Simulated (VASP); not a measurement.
# Si4H26C5O5 in VASP: a series of runs

The runs below take Si4H26C5O5 through single point, relaxation of the atoms, with PBE+D3(BJ).

All numbers are computed with VASP 6.6.1; they aren't measurements. Logs are shortened: lines on timing, memory, paths and dates and some standing lists are left out, and cuts for length are marked.

## (1) The cell of the first run

The cell holds an amorphous packing of atoms, 40 atoms: a = 8.763 Å, b = 8.763 Å, c = 8.763 Å, α = 90.00°, β = 90.00°, γ = 90.00°.

## (2) Single point, PBE+D3(BJ)

INCAR

```
SYSTEM = Si4H26C5O5
PREC = Accurate
ENCUT = 520
EDIFF = 1E-6
ISMEAR = -1
SIGMA = 0.02
LREAL = Auto
LASPH = .TRUE.
NELM = 100
ALGO = Normal
ISIF = 2
LWAVE = .FALSE.
LCHARG = .FALSE.
GGA = PE
IVDW = 12
NBANDS = 72
```

KPOINTS

```
Automatic mesh
0
G
  1 1 1
  0 0 0
```

POSCAR

```
Si4H26C5O5
1.0
    8.7633810000      0.0000000000      0.0000000000
    0.0000000000      8.7633810000      0.0000000000
    0.0000000000      0.0000000000      8.7633810000
Si H O C
4 26 5 5
Direct
    0.4477344883      0.5124881006      0.3357727411
    0.6817614364      0.2935829426      0.7008331413
    0.9282083130      0.6541542720      0.0399650683
    0.8837235867      0.2004601076      0.2255907198
    0.5724670157      0.4493157597      0.2372484038
    0.3738889460      0.3832494892      0.4196460242
    0.5145215193      0.6199776991      0.4503360496
    0.3311526971      0.5929281016      0.2405048748
    0.7642577767      0.4412887712      0.6751051631
    0.5345453578      0.3292225285      0.7800926298
    0.6515692446      0.2198809589      0.5509028845
    0.7776282603      0.1935316461      0.8005913669
    0.9677661776      0.5289918336     -0.0683250980
    0.7601619586      0.6508897540      0.0707700441
    1.0121197359      0.6319940866      0.1866203749
    0.9692438028      0.8049654068     -0.0281284849
    0.8317674724      0.3016352084      0.0983321526
    0.9427886533      0.2963312614      0.3534586678
    0.7518722979      0.1078669199      0.2818087321
    1.0064986038      0.0962779172      0.1695851298
    0.0675209501      0.7120920806      0.4940770998
    0.0468158093      0.4953275230      0.4835300804
    0.6126699613      0.7284177839      0.7468000027
    0.6553812061      0.8760392938      0.8982351555
    0.2295601831      0.1531122194      0.4443253745
    0.2690054673     -0.0466411678      0.3727992197
    0.4547144420      0.1245200853      0.2255773411
    0.5329762680      0.0971100997      0.0252088384
    0.2215686719      0.3952643586      0.8467653482
    0.2613625880      0.1840832309      0.8196954228
    0.1522084442      0.5855760358      0.6697688234
    0.5419134943      0.9474216503      0.7075461162
    0.0967481582     -0.0202342603      0.5267426372
    0.4480191107     -0.0898537208      0.1328390303
    0.2688877445      0.2677730327      1.0360542827
    0.0880566592      0.5979496145      0.5475090475
    0.6033976718      0.8503299722      0.7848670144
    0.1985340512      0.0290885157      0.4466638726
    0.4782289629      0.0451680842      0.1282137705
    0.2494392117      0.2829341032      0.8993137368
```

Potentials or basis: VASP PAW PBE potentials, release 64 (Si, H, O, C).

Launch:

```
cat potpaw_PBE.64/Si/POTCAR potpaw_PBE.64/H/POTCAR potpaw_PBE.64/O/POTCAR potpaw_PBE.64/C/POTCAR > POTCAR
mpirun -np 1 vasp_gam > vasp.out
```

OUTCAR:

```text
SYSTEM = Si4H26C5O5
   PREC = Accurate
   ENCUT = 520
   EDIFF = 1E-6
   ISMEAR = -1
   LREAL = Auto
   LASPH = .TRUE.
   NELM = 100
   ISIF = 2
   GGA = PE
   IVDW = 12
 IVDW          = 12

 ion  position               nearest neighbor table
   1  0.448  0.512  0.336-   8 1.50   7 1.50   6 1.50   5 1.50
   2  0.682  0.294  0.701-  11 1.49  12 1.50  10 1.50   9 1.50
   3  0.928  0.654  0.040-  13 1.49  15 1.49  16 1.49  14 1.50
   4  0.884  0.200  0.226-  18 1.49  20 1.49  19 1.50  17 1.50
   5  0.572  0.449  0.237-   1 1.50
   6  0.374  0.383  0.420-   1 1.50
   7  0.515  0.620  0.450-   1 1.50
   8  0.331  0.593  0.241-   1 1.50
   9  0.764  0.441  0.675-   2 1.50
  10  0.535  0.329  0.780-   2 1.50
[... 23 lines left out ...]
  34  0.448  0.910  0.133-  39 1.21
  35  0.269  0.268  0.036-  40 1.22
  36  0.088  0.598  0.548-  21 1.12  22 1.12  31 1.21
  37  0.603  0.850  0.785-  24 1.12  23 1.12  32 1.21
  38  0.199  0.029  0.447-  26 1.11  25 1.12  33 1.21
  39  0.478  0.045  0.128-  28 1.12  27 1.12  34 1.21
  40  0.249  0.283  0.899-  29 1.11  30 1.12  35 1.22

  LATTYP: Found a simple cubic cell.
 ALAT       =     8.7633810000

  Lattice vectors:

 A1 = (   8.7633810000,   0.0000000000,   0.0000000000)
 A2 = (   0.0000000000,   8.7633810000,   0.0000000000)
 A3 = (   0.0000000000,   0.0000000000,   8.7633810000)

Analysis of symmetry for initial positions (statically):
=====================================================================
 Subroutine PRICEL returns:
 Original cell was already a primitive cell.

 Routine SETGRP: Setting up the symmetry group for a
 simple cubic supercell.

 Subroutine GETGRP returns: Found  1 space group operations
 (whereof  1 operations were pure point group operations)
 out of a pool of 48 trial point group operations.

The static configuration has the point symmetry C_1 .

Analysis of symmetry for dynamics (positions and initial velocities):
=====================================================================
 Subroutine PRICEL returns:
 Original cell was already a primitive cell.

 Routine SETGRP: Setting up the symmetry group for a
 simple cubic supercell.

 Subroutine GETGRP returns: Found  1 space group operations
 (whereof  1 operations were pure point group operations)
 out of a pool of 48 trial point group operations.

The dynamic configuration has the point symmetry C_1 .

 Subroutine INISYM returns: Found  1 space group operations
 (whereof  1 operations are pure point group operations),
 and found     1 'primitive' translations

----------------------------------------------------------------------------------------

                                     Primitive cell

  volume of cell :     673.0000

  direct lattice vectors                    reciprocal lattice vectors
     8.763381000  0.000000000  0.000000000     0.114111209  0.000000000  0.000000000
     0.000000000  8.763381000  0.000000000     0.000000000  0.114111209  0.000000000
     0.000000000  0.000000000  8.763381000     0.000000000  0.000000000  0.114111209

  length of vectors
     8.763381000  8.763381000  8.763381000     0.114111209  0.114111209  0.114111209

  position of ions in fractional coordinates (direct lattice)
     0.447734488  0.512488101  0.335772741
     0.681761436  0.293582943  0.700833141
     0.928208313  0.654154272  0.039965068
     0.883723587  0.200460108  0.225590720
     0.572467016  0.449315760  0.237248404
     0.373888946  0.383249489  0.419646024
[... 32 lines left out ...]
     0.478228963  0.045168084  0.128213770
     0.249439212  0.282934103  0.899313737

  ion indices of the primitive-cell ions
   primitive index   ion index
                 1           1
                 2           2
                 3           3
                 4           4
                 5           5
                 6           6
[... 32 lines left out ...]
                39          39
                40          40

----------------------------------------------------------------------------------------

 KPOINTS: Automatic mesh

Automatic generation of k-mesh.
 Grid dimensions read from file:
 generate k-points for:    1    1    1

 Generating k-lattice:

  Cartesian coordinates                     Fractional coordinates (reciprocal lattice)
     0.114111209  0.000000000  0.000000000     1.000000000  0.000000000  0.000000000
     0.000000000  0.114111209  0.000000000     0.000000000  1.000000000  0.000000000
     0.000000000  0.000000000  0.114111209     0.000000000  0.000000000  1.000000000

  Length of vectors
     0.114111209  0.114111209  0.114111209

  Shift w.r.t. Gamma in fractional coordinates (k-lattice)
     0.000000000  0.000000000  0.000000000

 Subroutine IBZKPT returns following result:
 ===========================================

 Found      1 irreducible k-points:

 Following reciprocal coordinates:
            Coordinates               Weight
  0.000000  0.000000  0.000000      1.000000
   k-points           NKPTS =      1   k-points in BZ     NKDIM =      1   number of bands    NBANDS=     72
   number of dos      NEDOS =    301   number of ions     NIONS =     40
   total plane-waves  NPLWV = 343000
   dimension x,y,z NGX =    70 NGY =   70 NGZ =   70
   dimension x,y,z NGXF=   140 NGYF=  140 NGZF=  140
   ions per type =               4  26   5   5
   NGX,Y,Z   is equivalent  to a cutoff of  13.28, 13.28, 13.28 a.u.
   NGXF,Y,Z  is equivalent  to a cutoff of  26.56, 26.56, 26.56 a.u.
 SYSTEM =  Si4H26C5O5
   PREC   = accura    normal or accurate (medium, high low for compatibility)
   ISTART =      0    job   : 0-new  1-cont  2-samecut
   ICHARG =      2    charge: 1-file 2-atom 10-const
   ISPIN  =      1    spin polarized calculation?
   LNONCOLLINEAR =      F non collinear calculations
   LSORBIT =      F    spin-orbit coupling
   LASPH  =      T    aspherical Exc in radial PAW
   ENCUT  =  520.0 eV  38.22 Ry    6.18 a.u.  16.29 16.29 16.29*2*pi/ulx,y,z
   NELM   =    100;   NELMIN=  2; NELMDL= -5     # of ELM steps
   EDIFF  = 0.1E-05   stopping-criterion for ELM
   LREAL  =      T    real-space projection
   EDIFFG = 0.1E-04   stopping-criterion for IOM
   NSW    =      0    number of steps for IOM
   IBRION =     -1    ionic relax: 0-MD 1-quasi-New 2-CG
   NFREE  =      0    steps in history (QN), initial steepest desc. (CG)
   ISIF   =      2    stress and relaxation
   ISYM   =      2    0-nonsym 1-usesym 2-fastsym
   POTIM  = 0.5000    time-step for ionic-motion
   TEBEG  =    0.0;   TEEND  =   0.0 temperature during run
   PSTRESS=    0.0 pullay stress
   NELECT =      92.0000    total number of electrons
   NUPDOWN=      -1.0000    fix difference up-down
   EMIN   =  10.00;   EMAX   =-10.00  energy-range for DOS
   EFERMI =   0.00;   METHOD = LEGACY
   ISMEAR =    -1;   SIGMA  =   0.02  broadening in eV -4-tet -1-fermi 0-gaus
   EFERMI_NEDOS =   21; number of points for ismear=-14 and -15
   IALGO  =     38    algorithm
   IMIX   =      4    mixing-type and parameters
     AMIX     =   0.40;   BMIX     =  1.00
     AMIX_MAG =   1.60;   BMIX_MAG =  1.00
  volume/ion in A,a.u.               =      16.83       113.54
  Fermi-wavevector in a.u.,A,eV,Ry     =   0.843333  1.593668  9.676606  0.711210
  Thomas-Fermi vector in A             =   1.958184
   LORBIT       =      0    0 simple, 1 ext, 2 COOP (PROOUT), +10 PAW based schemes
   GGA     = PE    functional components
   LHFCALC =     F    Hartree Fock is set to
   AEXX    =    0.0000 exact exchange contribution
   IVDW    =    12    specifies the selected vdW correction
   LEPSILON=     F    determine dielectric tensor
   LRPA    =     F    only Hartree local field effects (RPA)
 non-spin polarized calculation
  energy-cutoff  :      520.00
  volume of cell :      673.00
 maximum number of plane-waves:      9019
 NGX is ok and might be reduce to    70
   NGX = 33   NGY = 33   NGZ = 33

 number of electron      92.0000000 magnetization

 Free energy of the ion-electron system (eV)
  ---------------------------------------------------
  ext. energy  EPLUGINS =         0.00000000
  ---------------------------------------------------
  free energy    TOTEN  =      -187.01009419 eV

  energy without entropy =     -187.01009419  energy(sigma->0) =     -187.01009419

 E-fermi :  -2.5181     XC(G=0):  -5.7347

 val. band max:       -3.0865644867   @ k =   0.0000   0.0000   0.0000
 cond. band min:       0.1101993449   @ k =   0.0000   0.0000   0.0000
 fundamental gap:      3.1967638316
 Fermi energy:        -2.5180880893

 k-point     1 :       0.0000    0.0000    0.0000
  band No.  band energies     occupation
      1     -23.8249      2.00000
      2     -23.8001      2.00000
      3     -23.7958      2.00000
      4     -23.7394      2.00000
      5     -23.6875      2.00000
      6     -12.7802      2.00000
[... 50 lines left out ...]
     57       2.6774      0.00000
     58       2.8508      0.00000
 [bands above 58 left out]

------------------------ aborting loop because EDIFF is reached ----------------------------------------

 Edisp (eV)   -1.49227

 E8    (eV) :    -0.3877

  FORCE on cell =-STRESS in cart. coord.  units (eV):
  Direction    XX          YY          ZZ          XY          YZ          ZX
  --------------------------------------------------------------------------------------
  -------------------------------------------------------------------------------------
  Total      -1.88945    -1.90540    -1.64895     0.40347    -0.54260     0.07008
  in kB      -4.49811    -4.53609    -3.92556     0.96052    -1.29175     0.16685
  external pressure =       -4.32 kB  Pullay stress =        0.00 kB

 VOLUME and BASIS-vectors are now :
 -----------------------------------------------------------------------------
  energy-cutoff  :      520.00
  volume of cell :      673.00
      direct lattice vectors                 reciprocal lattice vectors
     8.763381000  0.000000000  0.000000000     0.114111209  0.000000000  0.000000000
     0.000000000  8.763381000  0.000000000     0.000000000  0.114111209  0.000000000
     0.000000000  0.000000000  8.763381000     0.000000000  0.000000000  0.114111209

 POSITION                                       TOTAL-FORCE (eV/Angst)
 -----------------------------------------------------------------------------------
      3.92367      4.49113      2.94250        -0.001662     -0.011104     -0.066564
      5.97454      2.57278      6.14167        -0.023065      0.006674      0.086127
      8.13424      5.73260      0.35023        -0.033550      0.002136     -0.022628
      7.74441      1.75671      1.97694        -0.002594     -0.029517     -0.033431
      5.01675      3.93753      2.07910        -0.095607      0.046819      0.060698
      3.27653      3.35856      3.67752         0.028475      0.044130     -0.035923
[... 32 lines left out ...]
      4.19090      0.39583      1.12359         0.126815      0.541657     -0.059594
      2.18593      2.47946      7.88103         0.091503      0.061770     -0.421956
 -----------------------------------------------------------------------------------
    total drift:                                0.006445      0.006907     -0.008283

  FREE ENERGIE OF THE ION-ELECTRON SYSTEM (eV)
  ---------------------------------------------------
  free  energy   TOTEN  =      -188.5023594843 eV

  energy  without entropy=     -188.5023594843  energy(sigma->0) =     -188.50235948
```

Wall time 64 s (1 thread of AMD EPYC 9R45 (Zen 5), shared host); peak memory 0.65 GiB.

What came out:

- Free energy: -188.5024 eV
- Pressure: -0.4 GPa
- Largest force: 0.559 eV/Å
- Band gap on the k mesh: 3.20 eV
- Dispersion energy per atom: -0.037 eV

Forces on the atoms (eV/Å):
```
Si  -0.002 -0.011 -0.067
Si  -0.023  0.007  0.086
Si  -0.034  0.002 -0.023
Si  -0.003 -0.030 -0.033
H   -0.096  0.047  0.061
H    0.028  0.044 -0.036
H   -0.011 -0.043 -0.051
H    0.085 -0.058  0.083
H   -0.036 -0.032  0.011
H    0.094 -0.032 -0.052
H   -0.005  0.027  0.028
H   -0.053  0.062 -0.080
H   -0.010  0.045  0.039
H    0.069  0.002 -0.010
H   -0.014  0.010 -0.017
H   -0.007 -0.048  0.019
H    0.024 -0.060  0.076
H   -0.007 -0.025 -0.032
H    0.060  0.031 -0.030
H   -0.060  0.054  0.030
H    0.027 -0.120  0.088
H    0.016  0.070  0.010
H   -0.079  0.148 -0.008
H   -0.042  0.017 -0.079
H   -0.114 -0.083  0.030
H   -0.033 -0.016 -0.036
H    0.059 -0.131 -0.179
H   -0.031  0.048  0.145
H   -0.052 -0.077  0.040
H   -0.042  0.019  0.026
O    0.163 -0.021  0.271
O   -0.130  0.205 -0.139
O   -0.306 -0.028  0.158
O   -0.148 -0.447  0.093
O    0.009 -0.029  0.369
C   -0.192  0.079 -0.380
C    0.207 -0.342  0.212
C    0.471  0.115 -0.141
C    0.127  0.542 -0.060
C    0.092  0.062 -0.422
```

Caveat: the k points lie up to 0.72 Å⁻¹ apart.

(Continued in part 2 of 3.)
